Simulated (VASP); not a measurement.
# Ge (C2/m) in VASP: single point with LDA

Aim: the single point of Ge with LDA.

Program: VASP 6.6.1. These are calculated values, not measurements. Logs are shortened: lines on timing, memory, paths and dates and some standing lists are left out, and cuts for length are marked.

## 1. The cell of the first run

Symmetry: C2/m, No. 12, monoclinic system. Conventional cell: a = 7.630 Å, b = 7.519 Å, c = 5.335 Å, α = 90.00°, β = 91.29°, γ = 90.00°.

## 2. Single point, LDA

The input, INCAR:

```
SYSTEM = Ge
PREC = Accurate
ENCUT = 500
EDIFF = 1E-6
ISMEAR = -1
SIGMA = 0.1
LREAL = .FALSE.
LASPH = .TRUE.
NELM = 120
ALGO = Normal
ISIF = 2
LWAVE = .FALSE.
LCHARG = .TRUE.
GGA = CA
LELF = .TRUE.
LVHAR = .TRUE.
NBANDS = 13
GGA_COMPAT = .FALSE.
```

The input, KPOINTS:

```
regular mesh
0
G
  4 4 4
  0 0 0
```

The input, POSCAR:

```
Ge
1.0
    3.8152300000     -3.7593200000      0.0000000000
    3.8152300000      3.7593200000      0.0000000000
   -0.1197600000      0.0000000000      5.3337600000
Ge
1
Direct
    0.4781500000      0.4781500000      0.5328200000
```

Potentials or basis: VASP PAW LDA potentials, release 64 (Ge_d).

Run with:

```console
$ cat potpaw_LDA.64/Ge_d/POTCAR > POTCAR
$ mpirun -np 1 vasp_std > vasp.out
```

OUTCAR:

```text
SYSTEM = Ge
   PREC = Accurate
   ENCUT = 500
   EDIFF = 1E-6
   ISMEAR = -1
   LREAL = .FALSE.
   LASPH = .TRUE.
   NELM = 120
   ISIF = 2
   GGA = CA

 ion  position               nearest neighbor table
   1  0.478  0.478  0.533-

  LATTYP: Found a base centered monoclinic cell.
 ALAT       =     7.6304600000
 B/A-ratio  =     0.9853455755
 C/A-ratio  =     0.6991851511
 COS(beta)  =    -0.0224475460

  Lattice vectors:

 A1 = (   3.8152300000,  -3.7593200000,   0.0000000000)
 A2 = (   3.8152300000,   3.7593200000,   0.0000000000)
 A3 = (  -0.1197600000,   0.0000000000,   5.3337600000)

Analysis of symmetry for initial positions (statically):
=====================================================================
 Subroutine PRICEL returns:
 Original cell was already a primitive cell.

 Routine SETGRP: Setting up the symmetry group for a
 base centered monoclinic supercell.

 Subroutine GETGRP returns: Found  4 space group operations
 (whereof  2 operations were pure point group operations)
 out of a pool of  4 trial point group operations.

The static configuration has the point symmetry C_1h.
 The point group associated with its full space group is C_2h.

Analysis of symmetry for dynamics (positions and initial velocities):
=====================================================================
 Subroutine PRICEL returns:
 Original cell was already a primitive cell.

 Routine SETGRP: Setting up the symmetry group for a
 base centered monoclinic supercell.

 Subroutine GETGRP returns: Found  4 space group operations
 (whereof  2 operations were pure point group operations)
 out of a pool of  4 trial point group operations.

The dynamic configuration has the point symmetry C_1h.
 The point group associated with its full space group is C_2h.

 Subroutine INISYM returns: Found  4 space group operations
 (whereof  2 operations are pure point group operations),
 and found     1 'primitive' translations

----------------------------------------------------------------------------------------

                                     Primitive cell

  volume of cell :     153.0007

  direct lattice vectors                    reciprocal lattice vectors
     3.815230000 -3.759320000  0.000000000     0.131053698 -0.133002777  0.002942575
     3.815230000  3.759320000  0.000000000     0.131053698  0.133002777  0.002942575
    -0.119760000  0.000000000  5.333760000     0.000000000  0.000000000  0.187485001

  length of vectors
     5.356161575  5.356161575  5.335104328     0.186744395  0.186744395  0.187485001

  position of ions in fractional coordinates (direct lattice)
[... 84 lines left out ...]
   POTIM  = 0.5000    time-step for ionic-motion
   TEBEG  =    0.0;   TEEND  =   0.0 temperature during run
   PSTRESS=    0.0 pullay stress
   NELECT =      14.0000    total number of electrons
   NUPDOWN=      -1.0000    fix difference up-down
   EMIN   =  10.00;   EMAX   =-10.00  energy-range for DOS
   EFERMI =   0.00;   METHOD = LEGACY
   ISMEAR =    -1;   SIGMA  =   0.10  broadening in eV -4-tet -1-fermi 0-gaus
   EFERMI_NEDOS =   21; number of points for ismear=-14 and -15
   IALGO  =     38    algorithm
   IMIX   =      4    mixing-type and parameters
     AMIX     =   0.40;   BMIX     =  1.00
     AMIX_MAG =   1.60;   BMIX_MAG =  1.00
  volume/ion in A,a.u.               =     153.00      1032.50
  Fermi-wavevector in a.u.,A,eV,Ry     =   0.737711  1.394072  7.404532  0.544218
  Thomas-Fermi vector in A             =   1.831458
   LORBIT       =      0    0 simple, 1 ext, 2 COOP (PROOUT), +10 PAW based schemes
   GGA     = CA    functional components
   LHFCALC =     F    Hartree Fock is set to
   AEXX    =    0.0000 exact exchange contribution
   IVDW    =     0    specifies the selected vdW correction
   LEPSILON=     F    determine dielectric tensor
   LRPA    =     F    only Hartree local field effects (RPA)
 non-spin polarized calculation
  energy-cutoff  :      500.00
  volume of cell :      153.00
 maximum number of plane-waves:      3900
   NGX = 19   NGY = 19   NGZ = 19

 number of electron      14.0000013 magnetization

 Free energy of the ion-electron system (eV)
  ---------------------------------------------------
  ext. energy  EPLUGINS =         0.00000000
  ---------------------------------------------------
  free energy    TOTEN  =        -0.74901601 eV

  energy without entropy =       -0.53509340  energy(sigma->0) =       -0.64205471

 E-fermi :  -2.9314     XC(G=0):  -4.0863

 val. band max:       -2.9400482402   @ k =   0.0000   0.0000   0.2500
 cond. band min:      -2.9165085504   @ k =  -0.2500   0.2500   0.0000
 fundamental gap:      0.0235396897
 Fermi energy:        -2.9313651008

 k-point     1 :       0.0000    0.0000    0.0000
  band No.  band energies     occupation
      1     -28.5364      2.00000
      2     -28.5363      2.00000
      3     -28.5351      2.00000
      4     -28.5348      2.00000
      5     -28.5346      2.00000
      6     -10.7853      2.00000
      7      -2.4828      0.02229
      8      -2.4779      0.02123
      9      -2.4614      0.01803
     10      -0.2064      0.00000
     11       2.6164      0.00000
     12       2.6303      0.00000
     13       5.5345      0.00000
[... 354 lines left out ...]
  band No.  band energies     occupation
      1     -28.5364      2.00000
      2     -28.5363      2.00000
      3     -28.5351      2.00000
      4     -28.5348      2.00000
      5     -28.5345      2.00000
      6     -10.6550      2.00000
      7      -2.9848      1.26104
      8      -2.9633      1.15812
      9      -2.9596      1.14047
     10       2.0267      0.00000
     11       2.1115      0.00000
     12       2.1214      0.00000
     13       3.2592      0.00000

------------------------ aborting loop because EDIFF is reached ----------------------------------------

  FORCE on cell =-STRESS in cart. coord.  units (eV):
  Direction    XX          YY          ZZ          XY          YZ          ZX
  --------------------------------------------------------------------------------------
  -------------------------------------------------------------------------------------
  Total       -0.9528363     -0.9321894     -0.9647207      0.0000000      0.0000000      0.0159380
  in kB       -9.9778139     -9.7616060    -10.1022635      0.0000000      0.0000000      0.1668978
  external PRESSURE =      -9.9472278 kB  Pullay stress =       0.0000000 kB

 VOLUME and BASIS-vectors are now :
 -----------------------------------------------------------------------------
  energy-cutoff  :      500.00
  volume of cell :      153.00
      direct lattice vectors                 reciprocal lattice vectors
     3.815230000 -3.759320000  0.000000000     0.131053698 -0.133002777  0.002942575
     3.815230000  3.759320000  0.000000000     0.131053698  0.133002777  0.002942575
    -0.119760000  0.000000000  5.333760000     0.000000000  0.000000000  0.187485001

 POSITION                                       TOTAL-FORCE (eV/Angst)
 -----------------------------------------------------------------------------------
      3.58469      0.00000      2.84193         0.000000      0.000000      0.000000
 -----------------------------------------------------------------------------------
    total drift:                                0.000044      0.000000     -0.000100

  FREE ENERGIE OF THE ION-ELECTRON SYSTEM (eV)
  ---------------------------------------------------
  free  energy   TOTEN  =        -0.7490160146 eV

  energy  without entropy=       -0.5350933979  energy(sigma->0) =       -0.64205471
```

Run time: 22 s. Hardware: 1 thread of AMD EPYC 7R13 (Zen 3), shared host; peak memory 0.17 GiB.

Results:

```yaml
Free_energy: -0.7490 eV
Pressure: -1.0 GPa
Band_gap_on_the_k_mesh: zero (bands 7 and 8 overlap by 0.62 eV)
```

Caveat: the atoms stand far beyond bonding distance, and open shells without spin polarisation read as a metal; semilocal functionals underestimate gaps, and a narrow one can read as zero.

The gap in the log of VASP goes by the Fermi energy; the results here count the filled bands.